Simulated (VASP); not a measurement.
# Sn15Se17 (a cell with a defect) in VASP: single point with PBE

Aim: the single point of Sn15Se17 (a cell with a defect) with PBE.

All numbers are computed with VASP 6.6.1; they aren't measurements. Logs are shortened: lines on timing, memory, paths and dates and some standing lists are left out, and cuts for length are marked.

## Step 1: The cell of the first run

The cell holds a defect, 32 atoms: a = 9.135 Å, b = 9.571 Å, c = 11.785 Å, α = 90.00°, β = 90.00°, γ = 118.50°.

## Step 2: Single point, PBE

INCAR

```
SYSTEM = Sn15Se17
PREC = Accurate
ENCUT = 520
EDIFF = 1E-6
ISMEAR = 0
SIGMA = 0.01
LREAL = Auto
LASPH = .True.
NELM = 80
ALGO = Fast
ISIF = 2
LWAVE = .False.
LCHARG = .False.
GGA = PE
NBANDS = 178
```

KPOINTS

```
regular mesh
0
Gamma
  2 2 2
  0 0 0
```

POSCAR

```
Sn15Se17
1.0
    0.0000000000      0.0000000000     -9.1345600652
    0.0000000000     -8.4107882612      4.5672800326
  -11.7847581656      0.0000000000      0.0000000000
Se Sn
17 15
Direct
    0.4600321108      0.1250000000      0.3916927569
    0.4198087316      0.3783188593      0.8503284450
    0.9243306396      0.3735928075      0.8544952832
    0.1664898723      0.8716811407      0.8503284450
    0.6757378322      0.8764071925      0.8544952832
    0.1932812260      0.3713775579      0.3543321198
    0.7121259293      0.3958689472      0.3588279751
    0.9469036681      0.8786224421      0.3543321198
    0.4412569821      0.8541310528      0.3588279751
    0.5421242825      0.1250000000      0.6545175308
    0.0507017111      0.1250000000      0.6418661817
    0.2982040993      0.6246334763      0.6438950817
    0.7985706230      0.6253665237      0.6438950817
    0.3363462452      0.1250000000      0.1455659042
    0.8158892452      0.1250000000      0.1471016972
    0.0696660255      0.6238094526      0.1410157587
    0.5708565729      0.6261905474      0.1410157587
    0.8691425878      0.1250000000      0.3804607155
    0.1047964176      0.6105249900      0.3743368413
    0.6192714276      0.6394750100      0.3743368413
    0.2477580310      0.3669843389      0.1226563900
    0.7382889519      0.3734334872      0.1214977911
    1.0057736921      0.8830156611      0.1226563900
    0.4898554647      0.8765665128      0.1214977911
    0.3796837382      0.3739071777      0.6150610370
    0.8723925674      0.3731024748      0.6244866937
    0.1307765606      0.8760928223      0.6150610370
    0.6242900926      0.8768975252      0.6244866937
    0.4837346251      0.1250000000      0.8907456291
    0.0071543008      0.1250000000      0.8741028161
    0.2515100178      0.6232642896      0.8760399677
    0.7532457282      0.6267357104      0.8760399677
```

Potentials or basis: VASP PAW PBE potentials, release 64 (Se, Sn_d).

Run with:

```sh
> cat potpaw_PBE.64/Se/POTCAR potpaw_PBE.64/Sn_d/POTCAR > POTCAR
> mpirun -np 1 vasp_std > vasp.out
```

OUTCAR:

```text
SYSTEM = Sn15Se17
   PREC = Accurate
   ENCUT = 520
   EDIFF = 1E-6
   ISMEAR = 0
   LREAL = Auto
   LASPH = .True.
   NELM = 80
   ISIF = 2
   GGA = PE

 ion  position               nearest neighbor table
   1  0.460  0.125  0.392-   7 2.54   9 2.54
   2  0.420  0.378  0.850-  29 2.79  25 2.79  32 2.85
   3  0.924  0.374  0.854-  26 2.75  31 2.81  30 2.83
   4  0.166  0.872  0.850-  29 2.79  27 2.79  31 2.85
   5  0.676  0.876  0.854-  28 2.75  32 2.81  30 2.83
   6  0.193  0.371  0.354-  19 2.78  21 2.78  18 2.79
   7  0.712  0.396  0.359-   1 2.54  22 2.82  20 2.84  19 3.18
   8  0.947  0.879  0.354-  20 2.78  23 2.78  18 2.79
   9  0.441  0.854  0.359-   1 2.54  24 2.82  19 2.84  20 3.18
  10  0.542  0.125  0.655-  26 2.83  28 2.83  29 2.83
  11  0.051  0.125  0.642-  30 2.77  25 2.82  27 2.82
  12  0.298  0.625  0.644-  31 2.77  28 2.81  25 2.85
  13  0.799  0.625  0.644-  32 2.77  26 2.81  27 2.85
  14  0.336  0.125  0.146-  21 2.81  23 2.81
  15  0.816  0.125  0.147-  18 2.79  22 2.80  24 2.80
  16  0.070  0.624  0.141-  19 2.78  23 2.81  22 2.83
  17  0.571  0.626  0.141-  20 2.78  21 2.81  24 2.83
  18  0.869  0.125  0.380-   8 2.79   6 2.79  15 2.79  26 3.72  28 3.72
  19  0.105  0.611  0.374-   6 2.78  16 2.78   9 2.84   7 3.18  26 3.71  27 3.74
  20  0.619  0.639  0.374-   8 2.78  17 2.78   7 2.84   9 3.18  28 3.71  25 3.74
  21  0.248  0.367  0.123-   6 2.78  14 2.81  17 2.81  30 3.73
  22  0.738  0.373  0.121-  15 2.80   7 2.82  16 2.83  29 3.63  32 3.73
  23  0.006  0.883  0.123-   8 2.78  14 2.81  16 2.81  30 3.73
  24  0.490  0.877  0.121-  15 2.80   9 2.82  17 2.83  29 3.63  31 3.73
  25  0.380  0.374  0.615-   2 2.79  11 2.82  12 2.85  20 3.74
  26  0.872  0.373  0.624-   3 2.75  13 2.81  10 2.83  19 3.71  18 3.72
  27  0.131  0.876  0.615-   4 2.79  11 2.82  13 2.85  19 3.74
  28  0.624  0.877  0.624-   5 2.75  12 2.81  10 2.83  20 3.71  18 3.72
  29  0.484  0.125  0.891-   2 2.79   4 2.79  10 2.83  22 3.63  24 3.63
  30  0.007  0.125  0.874-  11 2.77   5 2.83   3 2.83  21 3.73  23 3.73
  31  0.252  0.623  0.876-  12 2.77   3 2.81   4 2.85  24 3.73
  32  0.753  0.627  0.876-  13 2.77   5 2.81   2 2.85  22 3.73

  LATTYP: Found a base centered orthorhombic cell.
 ALAT       =     9.1345600652
 B/A-ratio  =     1.8415311085
 C/A-ratio  =     1.2901287070

  Lattice vectors:

 A1 = (   0.0000000000,   8.4107882612,  -4.5672800326)
 A2 = (   0.0000000000,  -8.4107882612,  -4.5672800326)
 A3 = ( -11.7847581656,   0.0000000000,   0.0000000000)

Analysis of symmetry for initial positions (statically):
=====================================================================
 Subroutine PRICEL returns:
 Original cell was already a primitive cell.

 Routine SETGRP: Setting up the symmetry group for a
 base centered orthorhombic supercell.

 Subroutine GETGRP returns: Found  2 space group operations
 (whereof  1 operations were pure point group operations)
 out of a pool of  8 trial point group operations.

The static configuration has the point symmetry C_1 .
 The point group associated with its full space group is C_1h.

Analysis of symmetry for dynamics (positions and initial velocities):
=====================================================================
 Subroutine PRICEL returns:
 Original cell was already a primitive cell.

 Routine SETGRP: Setting up the symmetry group for a
 base centered orthorhombic supercell.

 Subroutine GETGRP returns: Found  2 space group operations
 (whereof  1 operations were pure point group operations)
 out of a pool of  8 trial point group operations.

The dynamic configuration has the point symmetry C_1 .
 The point group associated with its full space group is C_1h.

 Subroutine INISYM returns: Found  2 space group operations
 (whereof  1 operations are pure point group operations),
 and found     1 'primitive' translations

----------------------------------------------------------------------------------------

                                     Primitive cell

  volume of cell :     905.4094

  direct lattice vectors                    reciprocal lattice vectors
     0.000000000  0.000000000 -9.134560065     0.000000000 -0.059447460 -0.109474347
     0.000000000 -8.410788261  4.567280033     0.000000000 -0.118894920  0.000000000
   -11.784758166  0.000000000  0.000000000    -0.084855369  0.000000000  0.000000000

  length of vectors
     9.134560065  9.570862347 11.784758166     0.124573806  0.118894920  0.084855369

  position of ions in fractional coordinates (direct lattice)
     0.460032111  0.125000000  0.391692757
     0.419808732  0.378318859  0.850328445
     0.924330640  0.373592808  0.854495283
     0.166489872  0.871681141  0.850328445
     0.675737832  0.876407192  0.854495283
     0.193281226  0.371377558  0.354332120
[... 24 lines left out ...]
     0.251510018  0.623264290  0.876039968
     0.753245728  0.626735710  0.876039968

  ion indices of the primitive-cell ions
   primitive index   ion index
                 1           1
                 2           2
                 3           3
                 4           4
                 5           5
                 6           6
[... 24 lines left out ...]
                31          31
                32          32

----------------------------------------------------------------------------------------

 KPOINTS: regular mesh

Automatic generation of k-mesh.
 Grid dimensions read from file:
 generate k-points for:    2    2    2

 Generating k-lattice:

  Cartesian coordinates                     Fractional coordinates (reciprocal lattice)
     0.000000000 -0.029723730 -0.054737174     0.500000000  0.000000000  0.000000000
     0.000000000 -0.059447460  0.000000000     0.000000000  0.500000000  0.000000000
    -0.042427684  0.000000000  0.000000000     0.000000000  0.000000000  0.500000000

  Length of vectors
     0.062286903  0.059447460  0.042427684

  Shift w.r.t. Gamma in fractional coordinates (k-lattice)
     0.000000000  0.000000000  0.000000000

 Subroutine IBZKPT returns following result:
 ===========================================

 Found      6 irreducible k-points:

 Following reciprocal coordinates:
            Coordinates               Weight
  0.000000  0.000000  0.000000      1.000000
  0.500000 -0.000000  0.000000      2.000000
  0.000000  0.500000  0.000000      1.000000
  0.000000  0.000000  0.500000      1.000000
  0.500000 -0.000000  0.500000      2.000000
  0.000000  0.500000  0.500000      1.000000
   k-points           NKPTS =      6   k-points in BZ     NKDIM =      6   number of bands    NBANDS=    178
   number of dos      NEDOS =    301   number of ions     NIONS =     32
   total plane-waves  NPLWV = 453600
   dimension x,y,z NGX =    70 NGY =   72 NGZ =   90
   dimension x,y,z NGXF=   140 NGYF=  144 NGZF=  180
   ions per type =              17  15
   NGX,Y,Z   is equivalent  to a cutoff of  12.74, 12.51, 12.70 a.u.
   NGXF,Y,Z  is equivalent  to a cutoff of  25.48, 25.01, 25.39 a.u.
 SYSTEM =  Sn15Se17
   PREC   = accura    normal or accurate (medium, high low for compatibility)
   ISTART =      0    job   : 0-new  1-cont  2-samecut
   ICHARG =      2    charge: 1-file 2-atom 10-const
   ISPIN  =      1    spin polarized calculation?
   LNONCOLLINEAR =      F non collinear calculations
   LSORBIT =      F    spin-orbit coupling
   LASPH  =      T    aspherical Exc in radial PAW
   ENCUT  =  520.0 eV  38.22 Ry    6.18 a.u.  16.98 17.80 21.91*2*pi/ulx,y,z
   NELM   =     80;   NELMIN=  2; NELMDL= -5     # of ELM steps
   EDIFF  = 0.1E-05   stopping-criterion for ELM
   LREAL  =      T    real-space projection
   EDIFFG = 0.1E-04   stopping-criterion for IOM
   NSW    =      0    number of steps for IOM
   IBRION =     -1    ionic relax: 0-MD 1-quasi-New 2-CG
   NFREE  =      0    steps in history (QN), initial steepest desc. (CG)
   ISIF   =      2    stress and relaxation
   ISYM   =      2    0-nonsym 1-usesym 2-fastsym
   POTIM  = 0.5000    time-step for ionic-motion
   TEBEG  =    0.0;   TEEND  =   0.0 temperature during run
   PSTRESS=    0.0 pullay stress
   NELECT =     312.0000    total number of electrons
   NUPDOWN=      -1.0000    fix difference up-down
   EMIN   =  10.00;   EMAX   =-10.00  energy-range for DOS
   EFERMI =   0.00;   METHOD = LEGACY
   ISMEAR =     0;   SIGMA  =   0.01  broadening in eV -4-tet -1-fermi 0-gaus
   EFERMI_NEDOS =   21; number of points for ismear=-14 and -15
   IALGO  =     68    algorithm
   IMIX   =      4    mixing-type and parameters
     AMIX     =   0.40;   BMIX     =  1.00
     AMIX_MAG =   1.60;   BMIX_MAG =  1.00
  volume/ion in A,a.u.               =      28.29       190.94
  Fermi-wavevector in a.u.,A,eV,Ry     =   1.147743  2.168920 17.923148  1.317314
  Thomas-Fermi vector in A             =   2.284422
   LORBIT       =      0    0 simple, 1 ext, 2 COOP (PROOUT), +10 PAW based schemes
   GGA     = PE    functional components
   LHFCALC =     F    Hartree Fock is set to
   AEXX    =    0.0000 exact exchange contribution
   IVDW    =     0    specifies the selected vdW correction
   LEPSILON=     F    determine dielectric tensor
   LRPA    =     F    only Hartree local field effects (RPA)
 non-spin polarized calculation
 RMM-DIIS sequential band-by-band and
 Gauss-broadening in eV      SIGMA  =   0.01
  energy-cutoff  :      520.00
  volume of cell :      905.41
 maximum number of plane-waves:     24416
 NGX is ok and might be reduce to    70

 number of electron     311.9999994 magnetization

 Free energy of the ion-electron system (eV)
  ---------------------------------------------------
  ext. energy  EPLUGINS =         0.00000000
  ---------------------------------------------------
  free energy    TOTEN  =      -129.02773300 eV

  energy without entropy =     -129.02609691  energy(sigma->0) =     -129.02691495

 E-fermi :   4.8951     XC(G=0):  -9.3767

 val. band max:        4.8949022570   @ k =   0.5000  -0.0000   0.0000
 cond. band min:       4.9101416995   @ k =   0.0000   0.5000   0.0000
 fundamental gap:      0.0152394424
 Fermi energy:         4.8950673736

 k-point     1 :       0.0000    0.0000    0.0000
  band No.  band energies     occupation
      1     -16.7187      2.00000
      2     -16.7166      2.00000
      3     -16.7138      2.00000
      4     -16.7089      2.00000
      5     -16.6958      2.00000
      6     -16.6947      2.00000
[... 1015 lines left out ...]
    167       6.9792      0.00000
    168       7.0807      0.00000
 [bands above 168 left out]

------------------------ aborting loop because EDIFF is reached ----------------------------------------

  FORCE on cell =-STRESS in cart. coord.  units (eV):
  Direction    XX          YY          ZZ          XY          YZ          ZX
  --------------------------------------------------------------------------------------
  -------------------------------------------------------------------------------------
  Total        1.3633492      1.7816090     -0.9617253      0.0000000      0.0000000      0.7507766
  in kB        2.4125297      3.1526660     -1.7018316      0.0000000      0.0000000      1.3285451
  external PRESSURE =       1.2877880 kB  Pullay stress =       0.0000000 kB

 VOLUME and BASIS-vectors are now :
 -----------------------------------------------------------------------------
  energy-cutoff  :      520.00
  volume of cell :      905.41
      direct lattice vectors                 reciprocal lattice vectors
     0.000000000  0.000000000 -9.134560065     0.000000000 -0.059447460 -0.109474347
     0.000000000 -8.410788261  4.567280033     0.000000000 -0.118894920  0.000000000
   -11.784758166  0.000000000  0.000000000    -0.084855369  0.000000000  0.000000000

 POSITION                                       TOTAL-FORCE (eV/Angst)
 -----------------------------------------------------------------------------------
     -4.61600     -1.05135     -3.63128        -0.014848     -0.000000     -0.002339
    -10.02092     -3.18196     -2.10688        -0.014201      0.004987      0.011946
    -10.07002     -3.14221     -6.73705        -0.013267      0.004326      0.007808
    -10.02092     -7.33153      2.46040        -0.014201     -0.004987      0.011946
    -10.07002     -7.37128     -2.16977        -0.013267     -0.004326      0.007808
     -4.17572     -3.12358     -0.06935        -0.003807     -0.003362     -0.006961
[... 24 lines left out ...]
    -10.32392     -5.24214      0.54919        -0.008367      0.001964     -0.015022
    -10.32392     -5.27134     -4.01809        -0.008367     -0.001964     -0.015022
 -----------------------------------------------------------------------------------
    total drift:                                0.044924      0.000005     -0.049253

  FREE ENERGIE OF THE ION-ELECTRON SYSTEM (eV)
  ---------------------------------------------------
  free  energy   TOTEN  =      -129.0277330019 eV

  energy  without entropy=     -129.0260969079  energy(sigma->0) =     -129.02691495
```

Wall time 26 min (1 thread of Oxide Virtual Turin-like, shared host); peak memory 1.2 GiB.

Results:

* Free energy: -129.0277 eV
* Pressure: 0.1 GPa
* Largest force: 0.023 eV/Å
* Band gap on the k mesh: zero (bands 156 and 157 overlap by 0.12 eV)

Forces on the atoms (eV/Å):
```
Se  -0.015  0.000 -0.002
Se  -0.014  0.005  0.012
Se  -0.013  0.004  0.008
Se  -0.014 -0.005  0.012
Se  -0.013 -0.004  0.008
Se  -0.004 -0.003 -0.007
Se  -0.002 -0.001  0.001
Se  -0.004  0.003 -0.007
Se  -0.002  0.001  0.001
Se   0.006  0.000  0.009
Se   0.001  0.000  0.009
Se   0.006  0.000  0.007
Se   0.006  0.000  0.007
Se  -0.006  0.000 -0.011
Se   0.008  0.000 -0.005
Se   0.020  0.002 -0.010
Se   0.020 -0.002 -0.010
Sn  -0.019  0.000  0.005
Sn  -0.001 -0.008  0.006
Sn  -0.001  0.008  0.006
Sn   0.006  0.002  0.003
Sn   0.004  0.006  0.016
Sn   0.006 -0.002  0.003
Sn   0.004 -0.006  0.016
Sn   0.009  0.001 -0.001
Sn   0.016  0.008 -0.006
Sn   0.009 -0.001 -0.001
Sn   0.016 -0.008 -0.006
Sn  -0.006  0.000 -0.018
Sn  -0.009  0.000 -0.011
Sn  -0.008  0.002 -0.015
Sn  -0.008 -0.002 -0.015
```

Stress tensor (GPa, compression positive):
```
 0.24  0.00  0.13
 0.00  0.32  0.00
 0.13  0.00 -0.17
```

Caveat: the k points lie up to 0.39 Å⁻¹ apart; spin-orbit coupling is left out, which moves the levels of the heavy elements.
